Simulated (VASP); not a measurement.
# W (Im-3m) in VASP: single point with PBE+D3(BJ)

Aim: the single point of W with PBE+D3(BJ).

All numbers are computed with VASP 6.6.1; they aren't measurements. Logs are shortened: lines on timing, memory, paths and dates and some standing lists are left out, and cuts for length are marked.

### 1 The cell of the first run

It takes space group Im-3m (No. 229, cubic). The conventional cell has a = 3.159 Å, b = 3.159 Å, c = 3.159 Å, α = 90.00°, β = 90.00°, γ = 90.00°. W (site symmetry m-3m) has 14 W at 2.74 to 3.16 Å within 3.6 Å.

### 2 Single point, PBE+D3(BJ)

Contents of INCAR:

```
PREC     = Accurate       # precision mode
ENCUT    = 500            # plane-wave cutoff, eV
EDIFF    = 1E-6           # SCF threshold, eV
ISMEAR   = 0              # smearing method
SIGMA    = 0.1            # smearing width, eV
LREAL    = F              # projectors in reciprocal space
LASPH    = T              # aspherical terms in the spheres
NELM     = 120            # most SCF steps
ALGO     = Normal         # electronic algorithm
ISIF     = 2              # what is computed and relaxed
LWAVE    = F              # write WAVECAR
LCHARG   = F              # write CHGCAR
GGA      = PE             # functional
IVDW     = 12             # dispersion correction
NBANDS   = 13             # bands
GGA_COMPAT= F
```

Contents of KPOINTS:

```
Automatic mesh
0
Gamma
  18 18 18
```

Contents of POSCAR:

```
W
1.0
   -1.5796840456      1.5796840456      1.5796840456
    1.5796840456     -1.5796840456      1.5796840456
    1.5796840456      1.5796840456     -1.5796840456
W
1
Direct
    0.0000000000      0.0000000000      0.0000000000
```

Potentials or basis: VASP PAW PBE potentials, release 64 (W_sv).

Command:

```bash
$ cat potpaw_PBE.64/W_sv/POTCAR > POTCAR
$ mpirun -np 1 vasp_std > vasp.out
```

OUTCAR:

```text
PREC = Accurate
   ENCUT = 500
   EDIFF = 1E-6
   ISMEAR = 0
   LREAL = F
   LASPH = T
   NELM = 120
   ISIF = 2
   GGA = PE
   IVDW = 12
 IVDW          = 12

 ion  position               nearest neighbor table
   1  0.000  0.000  0.000-

  LATTYP: Found a body centered cubic cell.
 ALAT       =     3.1593680912

  Lattice vectors:

 A1 = (  -1.5796840456,   1.5796840456,   1.5796840456)
 A2 = (   1.5796840456,  -1.5796840456,   1.5796840456)
 A3 = (   1.5796840456,   1.5796840456,  -1.5796840456)

Analysis of symmetry for initial positions (statically):
=====================================================================
 Subroutine PRICEL returns:
 Original cell was already a primitive cell.

 Routine SETGRP: Setting up the symmetry group for a
 body centered cubic supercell.

 Subroutine GETGRP returns: Found 48 space group operations
 (whereof 48 operations were pure point group operations)
 out of a pool of 48 trial point group operations.

The static configuration has the point symmetry O_h .

Analysis of symmetry for dynamics (positions and initial velocities):
=====================================================================
 Subroutine PRICEL returns:
 Original cell was already a primitive cell.

 Routine SETGRP: Setting up the symmetry group for a
 body centered cubic supercell.

 Subroutine GETGRP returns: Found 48 space group operations
 (whereof 48 operations were pure point group operations)
 out of a pool of 48 trial point group operations.

The dynamic configuration has the point symmetry O_h .

 Subroutine INISYM returns: Found 48 space group operations
 (whereof 48 operations are pure point group operations),
 and found     1 'primitive' translations

----------------------------------------------------------------------------------------

                                     Primitive cell

  volume of cell :      15.7678

  direct lattice vectors                    reciprocal lattice vectors
    -1.579684046  1.579684046  1.579684046     0.000000000  0.316518991  0.316518991
     1.579684046 -1.579684046  1.579684046     0.316518991  0.000000000  0.316518991
     1.579684046  1.579684046 -1.579684046     0.316518991  0.316518991  0.000000000

  length of vectors
     2.736093027  2.736093027  2.736093027     0.447625450  0.447625450  0.447625450

  position of ions in fractional coordinates (direct lattice)
     0.000000000  0.000000000  0.000000000

  ion indices of the primitive-cell ions
   primitive index   ion index
                 1           1

----------------------------------------------------------------------------------------

 KPOINTS: Automatic mesh

Automatic generation of k-mesh.
 Grid dimensions read from file:
 generate k-points for:   18   18   18

 Generating k-lattice:

  Cartesian coordinates                     Fractional coordinates (reciprocal lattice)
     0.000000000  0.017584388  0.017584388     0.055555556  0.000000000  0.000000000
     0.017584388  0.000000000  0.017584388     0.000000000  0.055555556  0.000000000
     0.017584388  0.017584388  0.000000000     0.000000000  0.000000000  0.055555556

  Length of vectors
     0.024868081  0.024868081  0.024868081

  Shift w.r.t. Gamma in fractional coordinates (k-lattice)
     0.000000000  0.000000000  0.000000000

 Subroutine IBZKPT returns following result:
 ===========================================

 Found    195 irreducible k-points:

 Following reciprocal coordinates:
            Coordinates               Weight
  0.000000  0.000000  0.000000      1.000000
  0.055556  0.000000  0.000000     12.000000
  0.111111  0.000000  0.000000     12.000000
  0.166667  0.000000  0.000000     12.000000
  0.222222  0.000000  0.000000     12.000000
  0.277778  0.000000  0.000000     12.000000
[... 16 lines left out ...]
  0.333333  0.111111  0.000000     48.000000
  0.388889  0.111111  0.000000     48.000000
 [... further k-points ...]
   k-points           NKPTS =    195   k-points in BZ     NKDIM =    195   number of bands    NBANDS=     13
   number of dos      NEDOS =    301   number of ions     NIONS =      1
   total plane-waves  NPLWV =   8000
   dimension x,y,z NGX =    20 NGY =   20 NGZ =   20
   dimension x,y,z NGXF=    40 NGYF=   40 NGZF=   40
   ions per type =               1
   NGX,Y,Z   is equivalent  to a cutoff of  12.15, 12.15, 12.15 a.u.
   NGXF,Y,Z  is equivalent  to a cutoff of  24.30, 24.30, 24.30 a.u.
 SYSTEM =  unknown system
   PREC   = accura    normal or accurate (medium, high low for compatibility)
   ISTART =      0    job   : 0-new  1-cont  2-samecut
   ICHARG =      2    charge: 1-file 2-atom 10-const
   ISPIN  =      1    spin polarized calculation?
   LNONCOLLINEAR =      F non collinear calculations
   LSORBIT =      F    spin-orbit coupling
   LASPH  =      T    aspherical Exc in radial PAW
   ENCUT  =  500.0 eV  36.75 Ry    6.06 a.u.   4.99  4.99  4.99*2*pi/ulx,y,z
   NELM   =    120;   NELMIN=  2; NELMDL= -5     # of ELM steps
   EDIFF  = 0.1E-05   stopping-criterion for ELM
   LREAL  =      F    real-space projection
   EDIFFG = 0.1E-04   stopping-criterion for IOM
   NSW    =      0    number of steps for IOM
   IBRION =     -1    ionic relax: 0-MD 1-quasi-New 2-CG
   NFREE  =      0    steps in history (QN), initial steepest desc. (CG)
   ISIF   =      2    stress and relaxation
   ISYM   =      2    0-nonsym 1-usesym 2-fastsym
   POTIM  = 0.5000    time-step for ionic-motion
   TEBEG  =    0.0;   TEEND  =   0.0 temperature during run
   PSTRESS=    0.0 pullay stress
   NELECT =      14.0000    total number of electrons
   NUPDOWN=      -1.0000    fix difference up-down
   EMIN   =  10.00;   EMAX   =-10.00  energy-range for DOS
   EFERMI =   0.00;   METHOD = LEGACY
   ISMEAR =     0;   SIGMA  =   0.10  broadening in eV -4-tet -1-fermi 0-gaus
   EFERMI_NEDOS =   21; number of points for ismear=-14 and -15
   IALGO  =     38    algorithm
   IMIX   =      4    mixing-type and parameters
     AMIX     =   0.40;   BMIX     =  1.00
     AMIX_MAG =   1.60;   BMIX_MAG =  1.00
  volume/ion in A,a.u.               =      15.77       106.41
  Fermi-wavevector in a.u.,A,eV,Ry     =   1.573478  2.973442 33.685744  2.475832
  Thomas-Fermi vector in A             =   2.674756
   LORBIT       =      0    0 simple, 1 ext, 2 COOP (PROOUT), +10 PAW based schemes
   GGA     = PE    functional components
   LHFCALC =     F    Hartree Fock is set to
   AEXX    =    0.0000 exact exchange contribution
   IVDW    =    12    specifies the selected vdW correction
   LEPSILON=     F    determine dielectric tensor
   LRPA    =     F    only Hartree local field effects (RPA)
 non-spin polarized calculation
 Gauss-broadening in eV      SIGMA  =   0.10
  energy-cutoff  :      500.00
  volume of cell :       15.77
 maximum number of plane-waves:       418
   NGX =  9   NGY =  9   NGZ =  9

 number of electron      14.0000004 magnetization

 Free energy of the ion-electron system (eV)
  ---------------------------------------------------
  ext. energy  EPLUGINS =         0.00000000
  ---------------------------------------------------
  free energy    TOTEN  =       -12.94142803 eV

  energy without entropy =      -12.93798408  energy(sigma->0) =      -12.93970605

 E-fermi :  11.5173     XC(G=0): -13.6705

 val. band max:       11.5144175619   @ k =  -0.2778   0.3333   0.2222
 cond. band min:      11.5284186435   @ k =   0.5000   0.5000   0.2222
 fundamental gap:      0.0140010816
 Fermi energy:        11.5173481514

 k-point     1 :       0.0000    0.0000    0.0000
  band No.  band energies     occupation
      1     -62.6520      2.00000
      2     -26.2063      2.00000
      3     -26.2063      2.00000
      4     -26.2063      2.00000
      5       1.8538      2.00000
      6      10.2847      2.00000
      7      10.2847      2.00000
      8      10.2847      2.00000
      9      13.7967      0.00000
     10      13.7967      0.00000
     11      26.0495      0.00000
     12      26.0495      0.00000
     13      26.0495      0.00000

 k-point     2 :       0.0556    0.0000    0.0000
  band No.  band energies     occupation
      1     -62.6479      2.00000
      2     -26.2492      2.00000
      3     -26.2197      2.00000
      4     -26.2065      2.00000
      5       2.0048      2.00000
      6      10.1922      2.00000
      7      10.2641      2.00000
      8      10.4302      2.00000
      9      13.6464      0.00000
     10      13.7972      0.00000
     11      26.1800      0.00000
     12      26.3061      0.00000
     13      26.4250      0.00000

 k-point     3 :       0.1111    0.0000    0.0000
  band No.  band energies     occupation
      1     -62.6361      2.00000
      2     -26.3713      2.00000
      3     -26.2579      2.00000
      4     -26.2072      2.00000
      5       2.4406      2.00000
      6       9.9366      2.00000
      7      10.1748      2.00000
      8      10.8618      2.00000
      9      13.3253      0.00000
     10      13.8064      0.00000
     11      26.5085      0.00000
     12      27.0521      0.00000
     13      27.3848      0.00000
[... 305 lines left out ...]
 k-point    23 :       0.3333    0.1111    0.0000
  band No.  band energies     occupation
      1     -62.5259      2.00000
      2     -27.3464      2.00000
      3     -26.6234      2.00000
      4     -26.2703      2.00000
      5       5.6612      2.00000
      6       8.2253      2.00000
      7      10.2023      2.00000
      8      13.4817      0.00000
      9      14.6785      0.00000
     10      16.9458      0.00000
     11      23.6093      0.00000
     12      24.9276      0.00000
     13      29.4456      0.00000

 k-point    24 :       0.3889    0.1111    0.0000
  band No.  band energies     occupation
      1     -62.5146      2.00000
      2     -27.4361      2.00000
      3     -26.6677      2.00000
      4     -26.2718      2.00000
      5       5.6535      2.00000
      6       8.0826      2.00000
      7      10.9386      2.00000
      8      13.5680      0.00000
      9      14.9106      0.00000
     10      17.9997      0.00000
     11      22.5235      0.00000
     12      24.1179      0.00000
     13      28.4238      0.00000

 [... further k-points ...]

------------------------ aborting loop because EDIFF is reached ----------------------------------------

 Edisp (eV)   -0.69912

 E8    (eV) :    -0.3585

  FORCE on cell =-STRESS in cart. coord.  units (eV):
  Direction    XX          YY          ZZ          XY          YZ          ZX
  --------------------------------------------------------------------------------------
  -------------------------------------------------------------------------------------
  Total       0.05659     0.05659     0.05659     0.00000     0.00000    -0.00000
  in kB       5.75012     5.75012     5.75012     0.00000     0.00000    -0.00000
  external pressure =        5.75 kB  Pullay stress =        0.00 kB

 VOLUME and BASIS-vectors are now :
 -----------------------------------------------------------------------------
  energy-cutoff  :      500.00
  volume of cell :       15.77
      direct lattice vectors                 reciprocal lattice vectors
    -1.579684046  1.579684046  1.579684046     0.000000000  0.316518991  0.316518991
     1.579684046 -1.579684046  1.579684046     0.316518991  0.000000000  0.316518991
     1.579684046  1.579684046 -1.579684046     0.316518991  0.316518991  0.000000000

 POSITION                                       TOTAL-FORCE (eV/Angst)
 -----------------------------------------------------------------------------------
      0.00000      0.00000      0.00000         0.000000      0.000000     -0.000000
 -----------------------------------------------------------------------------------
    total drift:                                0.000000     -0.000000     -0.000000

  FREE ENERGIE OF THE ION-ELECTRON SYSTEM (eV)
  ---------------------------------------------------
  free  energy   TOTEN  =       -13.6405441219 eV

  energy  without entropy=      -13.6371001706  energy(sigma->0) =      -13.63882215
```

Run time: 16 s. Hardware: 1 thread of Intel Xeon 8481C, shared host; peak memory 0.16 GiB.

Results:

```
Free energy                : -13.6405 eV
Pressure                   : 0.6 GPa
Band gap on the k mesh     : zero (bands 7 and 8 overlap by 6.44 eV)
Dispersion energy per atom : -0.699 eV
```

Levels at points of the mesh, in eV from the Fermi level:
| k point | band 4 | band 5 | band 6 | band 7 | band 8 | band 9 | band 10 | band 11 |
| --- | --- | --- | --- | --- | --- | --- | --- | --- |
| (0.00, 0.00, 0.00) | -37.72 | -9.66 | -1.23 | -1.23 | -1.23 | 2.28 | 2.28 | 14.53 |
| (0.50, 0.00, 0.00) | -37.73 | -6.31 | -3.59 | 0.70 | 2.18 | 3.16 | 6.21 | 11.18 |
| (0.50, 0.50, 0.50) | -38.64 | -5.87 | -5.87 | 5.21 | 5.21 | 5.21 | 8.29 | 8.29 |

Caveat: spin-orbit coupling is left out, which moves the levels of the heavy elements.
